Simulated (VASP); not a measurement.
Input of a VASP 6.6.1 run:

The input POSCAR:

```
Ta4N3
1.0
   -2.2031960000      2.2031960000      4.3106130000
    2.2031960000     -2.2031960000      4.3106130000
    2.2031960000      2.2031960000     -4.3106130000
Ta N
4 3
Direct
    0.0000000000      0.5000000000      0.5000000000
    0.2638200000      0.2638200000      0.0000000000
    0.5000000000      0.0000000000      0.5000000000
    0.7361800000      0.7361800000      0.0000000000
    0.7500000000      0.2500000000      0.5000000000
    0.0000000000      0.0000000000      0.0000000000
    0.2500000000      0.7500000000      0.5000000000
```

Contents of INCAR.step1:

```
PREC     = Accurate       # precision mode
ENCUT    = 520            # plane-wave cutoff, eV
ISMEAR   = 0              # smearing method
SIGMA    = 0.1            # smearing width, eV
LREAL    = False          # projectors in reciprocal space
LASPH    = True           # aspherical terms in the spheres
NELM     = 80             # most SCF steps
NBANDS   = 38             # bands
GGA      = PE             # functional
ALGO     = Normal         # electronic algorithm
EDIFF    = 1E-4           # SCF threshold, eV
LWAVE    = True           # write WAVECAR
LCHARG   = False          # write CHGCAR
```

The input INCAR.step2:

```
PREC     = Accurate       # precision mode
ENCUT    = 520            # plane-wave cutoff, eV
EDIFF    = 1E-6           # SCF threshold, eV
ISMEAR   = 0              # smearing method
SIGMA    = 0.1            # smearing width, eV
LREAL    = False          # projectors in reciprocal space
LASPH    = True           # aspherical terms in the spheres
NELM     = 80             # most SCF steps
ALGO     = Normal         # electronic algorithm
ISIF     = 2              # what is computed and relaxed
LWAVE    = False          # write WAVECAR
LCHARG   = False          # write CHGCAR
METAGGA  = R2SCAN         # meta-GGA
LMIXTAU  = True         
NBANDS   = 38             # bands
ISTART   = 1
```

The input KPOINTS:

```
Automatic mesh
0
Gamma
  12 12 12
```

Potentials or basis: VASP PAW PBE potentials, release 64 (Ta_pv, N).

Launch:

```sh
$ cat potpaw_PBE.64/Ta_pv/POTCAR potpaw_PBE.64/N/POTCAR > POTCAR
$ cp INCAR.step1 INCAR
$ mpirun -np 1 vasp_std > vasp.out
$ cp INCAR.step2 INCAR
$ mpirun -np 1 vasp_std > vasp.out
```

**Question.** Predict the pressure.

**Answer.** -4.0 GPa.

**Question.** Predict the band gap on the k mesh.

**Answer.** Zero (an odd number of electrons rules out a gap without spin polarisation).

**Question.** Estimate the largest force.

**Answer.** 0.376 eV/Å.

Stress tensor (GPa, compression positive):
```
-4.22  0.00  0.00
 0.00 -4.22  0.00
 0.00  0.00 -3.58
```

Caveat: the cell stands under tension; the PAW data sets were made with another functional, which shifts forces and pressure a little; spin-orbit coupling is left out, which moves the levels of the heavy elements; an odd number of electrons without spin polarisation forces a metal; a magnetic or distorted state may lie lower.

Cost: the r2SCAN single point behind this (7 atoms in its input) took 25 min of wall time on one MPI rank of AMD EPYC 9R45 (Zen 5). The host was shared with other jobs, which can slow a run.
